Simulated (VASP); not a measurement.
Write the native input for VASP 6.6.1 that does the following.

| Item | Value |
| --- | --- |
| Task | single point |
| Functional | PBE |
| Dispersion | D3(BJ) |
| Potentials or basis | VASP PAW PBE potentials, release 64 (Ga_d, As) |
| Cutoff | 400 eV |
| k mesh | 9 × 9 × 1 |
| Occupations | gaussian, width 0.02 eV |
| Spin | no spin polarisation |
| Dipole correction | yes |
| Further INCAR settings | ALGO = Normal; EDIFF = 1e-06; NBANDS = 16; NELMDL = -8 |

The structure of GaAs lies in POSCAR:

```
GaAs
1.0
    4.1610000000      0.0000000000      0.0000000000
   -2.0805000000      3.6035317051      0.0000000000
    0.0000000000      0.0000000000     28.0000000000
Ga As
1 1
Direct
    0.3333333333      0.6666666667      0.5127500000
    0.6666666667      0.3333333333      0.4872500000
```

The input as run:

INCAR

```
  ALGO = Normal
  DIPOL = 0.5 0.5 0.500
  EDIFF = 1E-6
  ENCUT = 400
  GGA = PE
  GGA_COMPAT = False
  IDIPOL = 3
  ISIF = 2
  ISMEAR = 0
  IVDW = 12
  LASPH = True
  LCHARG = False
  LDIPOL = True
  LREAL = False
  LWAVE = False
  NBANDS = 16
  NELM = 120
  NELMDL = -8
  PREC = Accurate
  SIGMA = 0.02
```

KPOINTS

```
k-points
0
Gamma
  9 9 1
```

Potentials or basis: VASP PAW PBE potentials, release 64 (Ga_d, As).

Run with:

```console
$ cat potpaw_PBE.64/Ga_d/POTCAR potpaw_PBE.64/As/POTCAR > POTCAR
$ mpirun -np 1 vasp_std > vasp.out
```

It gave:

The largest force is 0.545 eV/Å. The band gap on the k mesh is 0.95 eV and the dispersion energy per atom is -0.123 eV.

It took 110 s on 1 thread of Intel Xeon 8481C, on a shared host, peak memory 0.4 GiB.
